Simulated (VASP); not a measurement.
# Si: G0W0 quasiparticle levels with PBE

The system is Si.

```
Si
1.0
     0.00000    2.72212    2.74934
     2.72212    0.00000    2.74934
     2.72212    2.72212    0.00000
Si
2
Direct
  0.00000 0.00000 0.00000
  0.25000 0.25000 0.25000
```

```
Program                         : VASP 6.6.1
Task                            : G0W0 quasiparticle levels
Functional                      : PBE
Potentials or basis             : VASP PAW PBE potentials, release 64 (Si_GW)
Cutoff                          : 500 eV
k mesh                          : 4 × 4 × 4
Occupations                     : gaussian, width 0.01 eV
Spin                            : no spin polarisation
Dipole correction               : no
GW scheme                       : G0W0
GW iterations                   : 1
Cutoff of the response function : 150
Frequency points                : 96
Empty bands                     : 169
Further INCAR settings          : ALGO = EVGW0; EDIFF = 1e-08; NBANDS = 173
```

- Quasiparticle gap: 1.17 eV
- Least direct quasiparticle gap: 3.14 eV
- Band gap of the starting levels on the mesh: 0.68 eV
- Least direct gap of the starting levels on the mesh: 2.50 eV

Wall time 5.4 min on 1 thread of Intel Xeon 8259CL, with other jobs on the host, peak memory 0.45 GiB.

Caveat: the k points lie up to 0.50 Å⁻¹ apart; bands, screening cutoff and mesh are small and nothing is extrapolated, so the quasiparticle values aren't converged.
